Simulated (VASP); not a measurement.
## Ge: single point with r2SCAN

Crystal: Ge.

```
Ge
1.0
     0.00000    2.83687    2.83687
     2.83687    0.00000    2.83687
     2.83687    2.83687    0.00000
Ge
2
Direct
  0.00000 0.00000 0.00000
  0.25000 0.25000 0.25000
```

```
Program             : VASP 6.6.1
Task                : single point
Functional          : r2SCAN
Potentials or basis : VASP PAW PBE potentials, release 64 (Ge_d)
Cutoff              : 550 eV
k mesh              : 2 × 2 × 2
Occupations         : fermi-dirac, width 0.02 eV
Spin                : no spin polarisation
```

```
Pressure               : 5.6 GPa
Band gap on the k mesh : 0.37 eV
```

Levels at points of the mesh, in eV from the valence-band top:
```
           k point  band 11  band 12  band 13  band 14  band 15  band 16  band 17  band 18
(0.00, 0.00, 0.00)   -13.22     0.00     0.00     0.00     0.37     2.66     2.66     2.66
(0.50, 0.00, 0.00)   -11.04    -7.83    -1.48    -1.48     0.39     3.91     3.91     7.46
(0.50, 0.50, 0.00)    -9.16    -9.16    -3.22    -3.22     0.89     0.89    10.01    10.01
```

It took 29 s on 1 thread of Intel Xeon 8481C, with other jobs on the host, peak memory 0.18 GiB.

Caveat: the k points lie up to 0.96 Å⁻¹ apart, too coarse for converged energies, forces and pressures; the PAW data sets were made with another functional, which shifts forces and pressure a little. A k mesh can miss the band edges.
